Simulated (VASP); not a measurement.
Here is a VASP 6.6.1 calculation.

Contents of INCAR:

```
SYSTEM = MgSe
ALGO = Normal
EDIFF = 1E-6
ENCUT = 600
GGA = PS
GGA_COMPAT = .False.
ISIF = 2
ISMEAR = 0
LASPH = .True.
LCHARG = .True.
LELF = .True.
LREAL = .False.
LVHAR = .True.
LWAVE = .False.
NBANDS = 16
NELM = 120
PREC = Accurate
SIGMA = 0.1
```

KPOINTS

```
k-points
0
Gamma
  4 4 4
  0 0 0
```

Contents of POSCAR:

```
MgSe
1.0
    4.1979968209      0.0000000000      0.0000000000
    0.0000000000      5.9368641120      0.0000000000
    0.0000000000      0.0000000000      4.1979968246
Mg Se
2 2
Direct
    0.0000000000      0.0000000000      0.0000000000
    0.5000000000      0.5000000000      0.4999899000
    0.5000000000      0.2500000000      0.0000000000
    0.0000000000      0.7500000000      0.4999899000
```

Potentials or basis: VASP PAW PBE potentials, release 64 (Mg, Se).

Run with:

```bash
$ cat potpaw_PBE.64/Mg/POTCAR potpaw_PBE.64/Se/POTCAR > POTCAR
$ mpirun -np 1 vasp_std > vasp.out
```

(1) What does it give for the pressure?

(2) Estimate the band gap on the k mesh.

Results:

(1) 0.0 GPa.

(2) 2.52 eV.

Caveat: the PAW data sets were made with another functional, which shifts forces and pressure a little.

The PBEsol single point behind this (4 atoms in its input) needed 32 s (wall time) on one MPI rank of Intel Xeon 6975P-C (Granite Rapids). The host was shared, so the time is rough.
